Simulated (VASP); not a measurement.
Write the native input for VASP 6.6.1 that does the following.

```yaml
Task: single point
Functional: PBE
Potentials_or_basis: VASP PAW PBE potentials, release 64 (Ge_d, Se)
Cutoff: 500 eV
k_mesh: 3 × 3 × 3
Occupations: gaussian, width 0.2 eV
Spin: no spin polarisation
Dipole_correction: no
Further_INCAR_settings: ALGO = Normal; EDIFF = 1e-06; NBANDS = 31
```

The structure of GeSe5 lies in POSCAR:

```
GeSe5
1.0
    3.8399911080      2.2170198982      3.7563537824
   -3.8399911080      2.2170198982      3.7563537824
    0.0000000000     -4.4340398014      3.7563537795
Ge Se
1 5
Direct
    0.0000000000      0.0000000000      0.0000000000
    0.6820059358      0.3179940642      0.5000000000
    0.5000000000      0.6820059358      0.3179940642
    0.3179940642      0.5000000000      0.6820059358
    0.8059746232      0.8059746232      0.8059746232
    0.1940253768      0.1940253768      0.1940253768
```

The cell was generated, and may not be a known phase.

One way to write it, as run:

INCAR

```
SYSTEM = GeSe5
PREC     = Accurate       ! precision mode
ENCUT    = 500            ! plane-wave cutoff, eV
EDIFF    = 1E-6           ! SCF threshold, eV
ISMEAR   = 0              ! smearing method
SIGMA    = 0.2            ! smearing width, eV
LREAL    = .False.        ! projectors in reciprocal space
LASPH    = .True.         ! aspherical terms in the spheres
NELM     = 120            ! most SCF steps
ALGO     = Normal         ! electronic algorithm
ISIF     = 2              ! what is computed and relaxed
LWAVE    = .False.        ! write WAVECAR
LCHARG   = .True.         ! write CHGCAR
GGA      = PE             ! functional
LELF     = .True.         ! ELF
LVHAR    = .True.       
NBANDS   = 31             ! bands
GGA_COMPAT= .False.
```

KPOINTS

```
regular mesh
0
Gamma
  3 3 3
  0 0 0
```

Potentials or basis: VASP PAW PBE potentials, release 64 (Ge_d, Se).

Run with:

```sh
$ cat potpaw_PBE.64/Ge_d/POTCAR potpaw_PBE.64/Se/POTCAR > POTCAR
$ mpirun -np 1 vasp_std > vasp.out
```

Results of the run:

```yaml
Pressure: 0.2 GPa
Largest_force: 0.021 eV/Å
Band_gap_on_the_k_mesh: 0.70 eV (least direct gap 1.16 eV)
```

Run time: 55 s on 1 thread of Intel Xeon 8481C, with other jobs on the host, peak memory 0.25 GiB.
